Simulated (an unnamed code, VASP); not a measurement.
One calculation of Zr2Br, two programs

```
Zr Br
1.0
     0.00000    3.56799    3.56799
     3.56799    0.00000    3.56799
     3.56799    3.56799    0.00000
Zr Br
2 1
Direct
  0.75000 0.75000 0.75000
  0.25000 0.25000 0.25000
  0.00000 0.00000 0.00000
```

Change from the starting cell: species swapped into the Ca2Pb type (Fm-3m, No. 225).

Alike in both runs: task relaxation of cell and atoms; functional PBE; k mesh 4 × 4 × 4; occupations gaussian, width 0.1 eV; no spin polarisation.

```csv
,VASP,unnamed code
version,VASP 6.6.1,unnamed code
potentials or method,"VASP PAW PBE potentials, release 64 (Zr_sv, Br), cutoff 600 eV","scalar-relativistic, plane waves, PAW"
valence electrons in the cell,31,31
```

The unnamed code gave:

```
gap on the k mesh at the Fermi level, each at its own relaxed structure (eV) : none
relaxed volume (Å³/atom)                                                     : 23.35
relaxed cell length with the largest relative difference (Å)                 : 4.627
```

Task: Which values does VASP return?

Result: gap on the k mesh at the Fermi level, each at its own relaxed structure (eV): none; relaxed volume (Å³/atom): 23.26; relaxed cell length with the largest relative difference (Å): 4.621.

A gap of «none» marks a metal or a gap that the smearing closes.

The k mesh is coarse, so the values compare programs but aren't converged. Noted on VASP's run: the volume moved by over 15 %.

Cost of the runs:

- unnamed code: 6.7 s of wall time on 1 thread of an Arm Neoverse V1, started by `dft run input.yaml --threads 1 --pin off --max-ram 2560MiB --backend cpu --events-out ev --progress --plain --runs-dir out`.

Each time is that of a single run on a shared host, so it is rough. The unnamed code's time covers its whole relaxation, of 5 steps. The unnamed code was a development build.
